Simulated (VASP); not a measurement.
A run of VASP 6.6.1:

File INCAR:

```
SYSTEM = Hf8CuO16
ALGO     = Normal         ! electronic algorithm
EDIFF    = 1E-6           ! SCF threshold, eV
ENCUT    = 520            ! plane-wave cutoff, eV
GGA      = PE             ! functional
GGA_COMPAT= .False.      
ISIF     = 2              ! what is computed and relaxed
ISMEAR   = -1             ! smearing method
LASPH    = .True.         ! aspherical terms in the spheres
LCHARG   = .False.        ! write CHGCAR
LREAL    = .False.        ! projectors in reciprocal space
LWAVE    = .False.        ! write WAVECAR
NBANDS   = 112            ! bands
NELECT   = 186.0        
NELM     = 120            ! most SCF steps
PREC     = Accurate       ! precision mode
SIGMA    = 0.01           ! smearing width, eV
```

KPOINTS

```
k-points
0
Gamma
  1 1 1
  0 0 0
```

File POSCAR:

```
Hf8CuO16
1.0
   -3.6047748000      3.6047748000      5.2647067900
    3.6047748000     -3.6047748000      5.2647067900
    3.6047748000      3.6047748000     -5.2647067900
Hf O Cu
8 16 1
Direct
   -0.1001297125     -0.0078254720      0.4241038858
   -0.0097133219      0.4817820136     -0.0577636639
    0.5310758114      0.0012925084     -0.0210547133
    0.4464615114      0.4629954153      0.4447598224
   -0.0153007713      0.0007017540     -0.0470477379
   -0.0355941110      0.4551691400      0.4523344981
    0.4612328777     -0.0520948897      0.4537171088
    0.4668547288      0.4951051759     -0.0636030023
    0.1171431199      0.3220353923      0.7002868806
    0.1218277646      0.8269626596      0.3072390264
    0.6727233647      0.3173533150      0.3777398244
    0.6214991270      0.8270449769      0.7039309363
    0.5402386129      0.2069549637      0.8667214107
    0.3743310989      0.5837942532      0.2026508008
    0.8817727154      0.0943003607      0.2022155448
    1.0280347568      0.6953500354      0.8399760507
    0.0807306468      0.3867822204      0.2061019179
    0.2414295205      1.0656063872      0.9304187324
    0.6906635269      0.5371787655      0.8532202899
    0.5599172593      0.8754518108      0.1976106801
    0.3252517167      0.1697039970      0.3813687612
    0.3234801633      0.6307340312      0.7026167072
    0.8278211911      0.1192926028      0.7039260816
    0.8268251626      0.6700099574      0.3609566678
    0.1700330059     -0.1708787204     -0.4167589054
```

Potentials or basis: VASP PAW PBE potentials, release 64 (Hf_pv, O, Cu).

Run with:

```bash
$ cat potpaw_PBE.64/Hf_pv/POTCAR potpaw_PBE.64/O/POTCAR potpaw_PBE.64/Cu/POTCAR > POTCAR
$ mpirun -np 1 vasp_gam > vasp.out
```

Hardware: 1 thread of Intel(R) Xeon(R) Platinum 8375C CPU @ 2.90GHz (Ice Lake) (shared host).

**Question.** How long does it take, and how much memory?

**Answer.** It took 87 s on 1 thread of Intel(R) Xeon(R) Platinum 8375C CPU @ 2.90GHz (Ice Lake) (shared host), peak memory 0.41 GiB. Counts: scf iterations 22, k points 1.
